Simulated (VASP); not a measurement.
Write the native input for VASP 6.6.1 that does the following.

```yaml
Task: single point
Functional: PBE
Potentials_or_basis: VASP PAW PBE potentials, release 64 (H, C)
Cutoff: 520 eV
k_mesh: 2 × 3 × 1
Occupations: fermi-dirac, width 0.02 eV
Spin: no spin polarisation
Dipole_correction: no
Further_INCAR_settings: LREAL = Auto; ALGO = Normal; EDIFF = 1e-06; NBANDS = 72
```

The structure of HC4 lies in POSCAR:

```
HC4
1.0
    7.5731140000      0.0000000000      0.0000000000
    2.5243710000      4.3723390000      0.0000000000
    0.0000000000      0.0000000000     15.6764260000
H C
6 24
Direct
    0.1111147773      0.1666613682      0.0637900501
    0.4444518959      0.1666613682      0.0637900501
    0.7777758100      0.1666613682      0.0637900501
    0.1111143667      0.6666683439      0.0637900501
    0.4444382808      0.6666683439      0.0637900501
    0.7777753994      0.6666683439      0.0637900501
    0.1111147773      0.1666613682      0.1339591052
    0.4444518959      0.1666613682      0.1339591052
    0.7777758100      0.1666613682      0.1339591052
    0.1111143667      0.6666683439      0.1339591052
    0.4444382808      0.6666683439      0.1339591052
    0.7777753994      0.6666683439      0.1339591052
   -0.1111075641      0.3333227364      0.1668301180
    0.2222295545      0.3333227364      0.1668301180
    0.5555534686      0.3333227364      0.1668301180
   -0.1111079747      0.8333297121      0.1668301180
    0.2222291440      0.8333297121      0.1668301180
    0.5555530580      0.8333297121      0.1668301180
   -0.0890191259      0.2955397557      0.2962090977
    0.2200471278      0.3481889213      0.2625981203
    0.5735455637      0.3217728543      0.2656345266
   -0.1222716535      0.8217798300      0.2772570738
    0.2269608902      0.8253934565      0.2782713356
    0.5615571764      0.8350450411      0.2667317155
    0.0133649223     -0.0281313960      0.3049866086
    0.3219542651      0.0349012279      0.2759812728
    0.6664114049      0.0134253085      0.2835659097
    0.0036173979      0.4989777783      0.3084185133
    0.3666412221      0.4898979699      0.2992455040
    0.6832719113      0.4983831309      0.2760769578
```

These files were run (other wordings do the same):

INCAR

```
SYSTEM = HC4
ALGO     = Normal         ! electronic algorithm
EDIFF    = 1E-6           ! SCF threshold, eV
ENCUT    = 520            ! plane-wave cutoff, eV
GGA      = PE             ! functional
ISIF     = 2              ! what is computed and relaxed
ISMEAR   = -1             ! smearing method
LASPH    = .True.         ! aspherical terms in the spheres
LCHARG   = .False.        ! write CHGCAR
LREAL    = Auto         
LWAVE    = .False.        ! write WAVECAR
NBANDS   = 72             ! bands
NELM     = 60             ! most SCF steps
PREC     = Accurate       ! precision mode
SIGMA    = 0.02           ! smearing width, eV
```

KPOINTS

```
k-points
0
Gamma
  2 3 1
  0 0 0
```

Potentials or basis: VASP PAW PBE potentials, release 64 (H, C).

Run with:

```console
$ cat potpaw_PBE.64/H/POTCAR potpaw_PBE.64/C/POTCAR > POTCAR
$ mpirun -np 1 vasp_std > vasp.out
```

It gave:

```yaml
Largest_force: 7.009 eV/Å
```

Caveat: the k points lie up to 0.48 Å⁻¹ apart.

Run time: 5.6 min on 1 thread of Intel(R) Xeon(R) 6975P-C (Granite Rapids), with other jobs on the host, peak memory 0.56 GiB.
